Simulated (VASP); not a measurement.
## ZrS2: single point with PBE+D3(BJ)

System: ZrS2, a slab with vacuum.

```
CELL_PARAMETERS angstrom
3.54200 0.00000 0.00000
-1.77100 3.06746 0.00000
0.00000 0.00000 32.00000
ATOMIC_POSITIONS crystal
Zr 0.00000 0.00000 0.50000
S 0.33333 0.66667 0.54711
S 0.33333 0.66667 0.45289
```

```json
{"Program": "VASP 6.6.1", "Task": "single point", "Functional": "PBE", "Dispersion": "D3(BJ)", "Potentials or basis": "VASP PAW PBE potentials, release 64 (Zr_sv, S)", "Cutoff": "400 eV", "k mesh": "9 × 9 × 1", "Occupations": "gaussian, width 0.02 eV", "Spin": "no spin polarisation", "Dipole correction": "yes", "Further INCAR settings": "ALGO = Normal; EDIFF = 1e-06; NBANDS = 19; NELMDL = -8"}
```

```json
{
  "Largest force": "1.094 eV/Å",
  "Band gap on the k mesh": "0.92 eV (least direct gap 1.12 eV)",
  "Dispersion energy per atom": "-0.258 eV"
}
```

Forces on the atoms (eV/Å):
```
Zr   0.000  0.000  0.000
S    0.000  0.000  1.094
S    0.000  0.000 -1.094
```

Levels at points of the mesh, in eV from the valence-band top:
| k point | band 9 | band 10 | band 11 | band 12 | band 13 | band 14 | band 15 | band 16 |
| --- | --- | --- | --- | --- | --- | --- | --- | --- |
| (0.00, 0.00, 0.00) | -1.96 | -0.88 | -0.88 | -0.28 | 2.55 | 3.75 | 3.75 | 4.06 |

Wall time 42 s on 1 thread of Intel(R) Xeon(R) 6975P-C (Granite Rapids), on a shared host, peak memory 0.35 GiB.
